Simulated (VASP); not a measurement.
# Ba2Nb2SiN2 (P-3m1) in VASP: single point with PBE

Aim: the single point of Ba2Nb2SiN2 with PBE.

Program: VASP 6.6.1. These are calculated values, not measurements. Logs are shortened: lines on timing, memory, paths and dates and some standing lists are left out, and cuts for length are marked.

## (1) The cell of the first run

It takes space group P-3m1 (No. 164, trigonal). The conventional cell has a = 4.420 Å, b = 4.420 Å, c = 12.031 Å, α = 90.00°, β = 90.00°, γ = 120.00°. Ba (site symmetry 3m) has 3 N at 2.65 Å and 1 Si at 3.40 Å and 3 Nb at 3.63 Å within 3.7 Å. Within 2.5 Å of Nb (site symmetry 3m) lie 1 N at 1.86 Å. Within 3.5 Å of Si (site symmetry -3m) lie 6 Nb at 2.68 Å and 2 Ba at 3.40 Å. Within 2.5 Å of N (site symmetry 3m) lie 1 Nb at 1.86 Å.

The cell was generated, and may not be a known phase.

## (2) Single point, PBE

The input, INCAR:

```
SYSTEM = Ba2Nb2SiN2
PREC = Accurate
ENCUT = 600
EDIFF = 1E-6
ISMEAR = 0
SIGMA = 0.15
LREAL = .False.
LASPH = .True.
NELM = 120
ALGO = Normal
ISIF = 2
LWAVE = .False.
LCHARG = .False.
GGA = PE
NBANDS = 39
GGA_COMPAT = .False.
```

The input, KPOINTS:

```
regular mesh
0
Gamma
  3 3 2
  0 0 0
```

The input, POSCAR:

```
Ba2Nb2SiN2
1.0
    4.4197237365     -0.0000000029      0.0000000000
   -2.2098618657      3.8275930350      0.0000000000
    0.0000000000      0.0000000000     12.0309984414
Ba Nb Si N
2 2 1 2
Direct
    0.0000000000      0.0000000000      0.2175101116
    0.0000000000      0.0000000000      0.7824898884
    0.3333333333      0.6666666667      0.5675969461
    0.6666666667      0.3333333333      0.4324030539
    0.0000000000      0.0000000000      0.5000000000
    0.3333333333      0.6666666667      0.7221481378
    0.6666666667      0.3333333333      0.2778518622
```

Potentials or basis: VASP PAW PBE potentials, release 64 (Ba_sv, Nb_sv, Si, N).

The run is started by

```sh
cat potpaw_PBE.64/Ba_sv/POTCAR potpaw_PBE.64/Nb_sv/POTCAR potpaw_PBE.64/Si/POTCAR potpaw_PBE.64/N/POTCAR > POTCAR
mpirun -np 1 vasp_std > vasp.out
```

OUTCAR:

```text
SYSTEM = Ba2Nb2SiN2
   PREC = Accurate
   ENCUT = 600
   EDIFF = 1E-6
   ISMEAR = 0
   LREAL = .False.
   LASPH = .True.
   NELM = 120
   ISIF = 2
   GGA = PE

 ion  position               nearest neighbor table
   1  0.000  0.000  0.218-   7 2.65   7 2.65   7 2.65   5 3.40   4 3.63   4 3.63   4 3.63
   2  0.000  0.000  0.782-   6 2.65   6 2.65   6 2.65   5 3.40   3 3.63   3 3.63   3 3.63
   3  0.333  0.667  0.568-   6 1.86   5 2.68   5 2.68   5 2.68   4 3.03   4 3.03   4 3.03   2 3.63
                             2 3.63   2 3.63
   4  0.667  0.333  0.432-   7 1.86   5 2.68   5 2.68   5 2.68   3 3.03   3 3.03   3 3.03   1 3.63
                             1 3.63   1 3.63
   5  0.000  0.000  0.500-   3 2.68   4 2.68   4 2.68   3 2.68   4 2.68   3 2.68   1 3.40   2 3.40

   6  0.333  0.667  0.722-   3 1.86   2 2.65   2 2.65   2 2.65
   7  0.667  0.333  0.278-   4 1.86   1 2.65   1 2.65   1 2.65

  LATTYP: Found a hexagonal cell.
 ALAT       =     4.4197237365
 C/A-ratio  =     2.7221154893

  Lattice vectors:

 A1 = (   4.4197237365,  -0.0000000029,   0.0000000000)
 A2 = (  -2.2098618657,   3.8275930350,   0.0000000000)
 A3 = (   0.0000000000,   0.0000000000,  12.0309984414)

Analysis of symmetry for initial positions (statically):
=====================================================================
 Subroutine PRICEL returns:
 Original cell was already a primitive cell.

 Routine SETGRP: Setting up the symmetry group for a
 hexagonal supercell.

 Subroutine GETGRP returns: Found 12 space group operations
 (whereof 12 operations were pure point group operations)
 out of a pool of 24 trial point group operations.

The static configuration has the point symmetry D_3d.

Analysis of symmetry for dynamics (positions and initial velocities):
=====================================================================
 Subroutine PRICEL returns:
 Original cell was already a primitive cell.

 Routine SETGRP: Setting up the symmetry group for a
 hexagonal supercell.

 Subroutine GETGRP returns: Found 12 space group operations
 (whereof 12 operations were pure point group operations)
 out of a pool of 24 trial point group operations.

The dynamic configuration has the point symmetry D_3d.

 Subroutine INISYM returns: Found 12 space group operations
 (whereof 12 operations are pure point group operations),
 and found     1 'primitive' translations

----------------------------------------------------------------------------------------

                                     Primitive cell

  volume of cell :     203.5272

  direct lattice vectors                    reciprocal lattice vectors
     4.419723736 -0.000000003  0.000000000     0.226258486  0.130630397  0.000000000
    -2.209861866  3.827593035  0.000000000     0.000000000  0.261260795  0.000000000
     0.000000000  0.000000000 12.030998441     0.000000000  0.000000000  0.083118621

  length of vectors
     4.419723736  4.419723737 12.030998441     0.261260795  0.261260795  0.083118621

  position of ions in fractional coordinates (direct lattice)
     0.000000000  0.000000000  0.217510112
     0.000000000  0.000000000  0.782489888
     0.333333333  0.666666667  0.567596946
     0.666666667  0.333333333  0.432403054
     0.000000000  0.000000000  0.500000000
     0.333333333  0.666666667  0.722148138
     0.666666667  0.333333333  0.277851862

  ion indices of the primitive-cell ions
   primitive index   ion index
                 1           1
                 2           2
                 3           3
                 4           4
                 5           5
                 6           6
                 7           7

----------------------------------------------------------------------------------------

 KPOINTS: regular mesh

Automatic generation of k-mesh.
 Grid dimensions read from file:
 generate k-points for:    3    3    2

 Generating k-lattice:

  Cartesian coordinates                     Fractional coordinates (reciprocal lattice)
     0.075419495  0.043543466  0.000000000     0.333333333  0.000000000  0.000000000
     0.000000000  0.087086932  0.000000000     0.000000000  0.333333333  0.000000000
     0.000000000  0.000000000  0.041559311     0.000000000  0.000000000  0.500000000

  Length of vectors
     0.087086932  0.087086932  0.041559311

  Shift w.r.t. Gamma in fractional coordinates (k-lattice)
     0.000000000  0.000000000  0.000000000

 Subroutine IBZKPT returns following result:
 ===========================================

 Found      6 irreducible k-points:

 Following reciprocal coordinates:
            Coordinates               Weight
  0.000000  0.000000  0.000000      1.000000
  0.333333  0.000000  0.000000      6.000000
  0.333333  0.333333  0.000000      2.000000
  0.000000  0.000000  0.500000      1.000000
  0.333333  0.000000  0.500000      6.000000
  0.333333  0.333333  0.500000      2.000000
   k-points           NKPTS =      6   k-points in BZ     NKDIM =      6   number of bands    NBANDS=     39
   number of dos      NEDOS =    301   number of ions     NIONS =      7
   total plane-waves  NPLWV = 124416
   dimension x,y,z NGX =    36 NGY =   36 NGZ =   96
   dimension x,y,z NGXF=    72 NGYF=   72 NGZF=  192
   ions per type =               2   2   1   2
   NGX,Y,Z   is equivalent  to a cutoff of  13.54, 13.54, 13.27 a.u.
   NGXF,Y,Z  is equivalent  to a cutoff of  27.08, 27.08, 26.53 a.u.
 SYSTEM =  Ba2Nb2SiN2
   PREC   = accura    normal or accurate (medium, high low for compatibility)
   ISTART =      0    job   : 0-new  1-cont  2-samecut
   ICHARG =      2    charge: 1-file 2-atom 10-const
   ISPIN  =      1    spin polarized calculation?
   LNONCOLLINEAR =      F non collinear calculations
   LSORBIT =      F    spin-orbit coupling
   LASPH  =      T    aspherical Exc in radial PAW
   ENCUT  =  600.0 eV  44.10 Ry    6.64 a.u.   8.83  8.83 24.03*2*pi/ulx,y,z
   NELM   =    120;   NELMIN=  2; NELMDL= -5     # of ELM steps
   EDIFF  = 0.1E-05   stopping-criterion for ELM
   LREAL  =      F    real-space projection
   EDIFFG = 0.1E-04   stopping-criterion for IOM
   NSW    =      0    number of steps for IOM
   IBRION =     -1    ionic relax: 0-MD 1-quasi-New 2-CG
   NFREE  =      0    steps in history (QN), initial steepest desc. (CG)
   ISIF   =      2    stress and relaxation
   ISYM   =      2    0-nonsym 1-usesym 2-fastsym
   POTIM  = 0.5000    time-step for ionic-motion
   TEBEG  =    0.0;   TEEND  =   0.0 temperature during run
   PSTRESS=    0.0 pullay stress
   NELECT =      60.0000    total number of electrons
   NUPDOWN=      -1.0000    fix difference up-down
   EMIN   =  10.00;   EMAX   =-10.00  energy-range for DOS
   EFERMI =   0.00;   METHOD = LEGACY
   ISMEAR =     0;   SIGMA  =   0.15  broadening in eV -4-tet -1-fermi 0-gaus
   EFERMI_NEDOS =   21; number of points for ismear=-14 and -15
   IALGO  =     38    algorithm
   IMIX   =      4    mixing-type and parameters
     AMIX     =   0.40;   BMIX     =  1.00
     AMIX_MAG =   1.60;   BMIX_MAG =  1.00
  volume/ion in A,a.u.               =      29.08       196.21
  Fermi-wavevector in a.u.,A,eV,Ry     =   1.089560  2.058969 16.152027  1.187141
  Thomas-Fermi vector in A             =   2.225766
   LORBIT       =      0    0 simple, 1 ext, 2 COOP (PROOUT), +10 PAW based schemes
   GGA     = PE    functional components
   LHFCALC =     F    Hartree Fock is set to
   AEXX    =    0.0000 exact exchange contribution
   IVDW    =     0    specifies the selected vdW correction
   LEPSILON=     F    determine dielectric tensor
   LRPA    =     F    only Hartree local field effects (RPA)
 non-spin polarized calculation
 Gauss-broadening in eV      SIGMA  =   0.15
  energy-cutoff  :      600.00
  volume of cell :      203.53
 maximum number of plane-waves:      6804
 NGX is ok and might be reduce to    36

 number of electron      60.0000004 magnetization

 Free energy of the ion-electron system (eV)
  ---------------------------------------------------
  ext. energy  EPLUGINS =         0.00000000
  ---------------------------------------------------
  free energy    TOTEN  =       -50.26643929 eV

  energy without entropy =      -50.16161655  energy(sigma->0) =      -50.21402792

 E-fermi :   3.5717     XC(G=0):  -8.3825

 val. band max:        3.5108029163   @ k =   0.3333   0.0000   0.5000
 cond. band min:       3.6264963464   @ k =   0.3333   0.0000   0.5000
 fundamental gap:      0.1156934301
 Fermi energy:         3.5716636209

 k-point     1 :       0.0000    0.0000    0.0000
  band No.  band energies     occupation
      1     -51.0786      2.00000
      2     -50.9966      2.00000
      3     -27.4795      2.00000
      4     -27.3017      2.00000
      5     -27.2187      2.00000
      6     -27.2187      2.00000
[... 31 lines left out ...]
     38       7.1702      0.00000
     39       7.3294      0.00000

 k-point     2 :       0.3333    0.0000    0.0000
  band No.  band energies     occupation
      1     -51.0609      2.00000
      2     -51.0136      2.00000
      3     -27.4724      2.00000
      4     -27.4064      2.00000
      5     -27.2498      2.00000
      6     -27.1328      2.00000
[... 31 lines left out ...]
     38       6.6888      0.00000
     39       7.1197      0.00000

 k-point     3 :       0.3333    0.3333    0.0000
  band No.  band energies     occupation
      1     -51.0370      2.00000
      2     -51.0370      2.00000
      3     -27.4503      2.00000
      4     -27.4503      2.00000
      5     -27.2895      2.00000
      6     -27.0483      2.00000
[... 31 lines left out ...]
     38       6.2732      0.00000
     39       6.2732      0.00000

 k-point     4 :       0.0000    0.0000    0.5000
  band No.  band energies     occupation
      1     -51.0786      2.00000
      2     -50.9966      2.00000
      3     -27.4795      2.00000
      4     -27.3017      2.00000
      5     -27.2188      2.00000
      6     -27.2188      2.00000
[... 31 lines left out ...]
     38       6.8434      0.00000
     39       7.5168      0.00000

 k-point     5 :       0.3333    0.0000    0.5000
  band No.  band energies     occupation
      1     -51.0609      2.00000
      2     -51.0136      2.00000
      3     -27.4724      2.00000
      4     -27.4064      2.00000
      5     -27.2498      2.00000
      6     -27.1327      2.00000
[... 31 lines left out ...]
     38       6.4116      0.00000
     39       7.1543      0.00000

 k-point     6 :       0.3333    0.3333    0.5000
  band No.  band energies     occupation
      1     -51.0370      2.00000
      2     -51.0370      2.00000
      3     -27.4502      2.00000
      4     -27.4502      2.00000
      5     -27.2895      2.00000
      6     -27.0483      2.00000
[... 31 lines left out ...]
     38       6.0221      0.00000
     39       6.5485      0.00000

------------------------ aborting loop because EDIFF is reached ----------------------------------------

  FORCE on cell =-STRESS in cart. coord.  units (eV):
  Direction    XX          YY          ZZ          XY          YZ          ZX
  --------------------------------------------------------------------------------------
  -------------------------------------------------------------------------------------
  Total        0.6884445      0.6884445      0.2562622      0.0000000      0.0000000      0.0000000
  in kB        5.4194718      5.4194718      2.0173099      0.0000000      0.0000000      0.0000000
  external PRESSURE =       4.2854178 kB  Pullay stress =       0.0000000 kB

 VOLUME and BASIS-vectors are now :
 -----------------------------------------------------------------------------
  energy-cutoff  :      600.00
  volume of cell :      203.53
      direct lattice vectors                 reciprocal lattice vectors
     4.419723736 -0.000000003  0.000000000     0.226258486  0.130630397  0.000000000
    -2.209861866  3.827593035  0.000000000     0.000000000  0.261260795  0.000000000
     0.000000000  0.000000000 12.030998441     0.000000000  0.000000000  0.083118621

 POSITION                                       TOTAL-FORCE (eV/Angst)
 -----------------------------------------------------------------------------------
      0.00000      0.00000      2.61686         0.000000     -0.000000     -0.099652
      0.00000      0.00000      9.41413         0.000000     -0.000000      0.099652
      0.00000      2.55173      6.82876        -0.000000     -0.000000     -0.038620
      2.20986      1.27586      5.20224        -0.000000      0.000000      0.038620
      0.00000      0.00000      6.01550         0.000000     -0.000000      0.000000
      0.00000      2.55173      8.68816        -0.000000      0.000000     -0.094923
      2.20986      1.27586      3.34284         0.000000     -0.000000      0.094923
 -----------------------------------------------------------------------------------
    total drift:                                0.000000      0.000000      0.000000

  FREE ENERGIE OF THE ION-ELECTRON SYSTEM (eV)
  ---------------------------------------------------
  free  energy   TOTEN  =       -50.2664392855 eV

  energy  without entropy=      -50.1616165490  energy(sigma->0) =      -50.21402792
```

Run time: 84 s. Hardware: 1 thread of Intel Xeon 8481C, shared host; peak memory 0.38 GiB.

Results:

```yaml
Free_energy: -50.2664 eV
Pressure: 0.4 GPa
Largest_force: 0.100 eV/Å
Band_gap_on_the_k_mesh: zero (bands 30 and 31 overlap by 0.63 eV)
```

Forces in eV/Å, atoms in the order of the input:
```
Ba   0.000  0.000 -0.100
Ba   0.000  0.000  0.100
Nb   0.000  0.000 -0.039
Nb   0.000  0.000  0.039
Si   0.000  0.000  0.000
N    0.000  0.000 -0.095
N    0.000  0.000  0.095
```

Levels at points of the mesh, in eV from the Fermi level:
```
           k point  band 28  band 29  band 30  band 31  band 32  band 33
(0.00, 0.00, 0.00)    -2.32    -0.74    -0.69    -0.69     2.21     2.31
(0.00, 0.00, 0.50)    -2.33    -0.69    -0.69    -0.68     1.86     2.31
```

Caveat: the k points lie up to 0.55 Å⁻¹ apart, too coarse for converged energies and pressures of a metal; spin-orbit coupling is left out, which moves the levels of the heavy elements.

The gap in the log of VASP goes by the Fermi energy; the results here count the filled bands.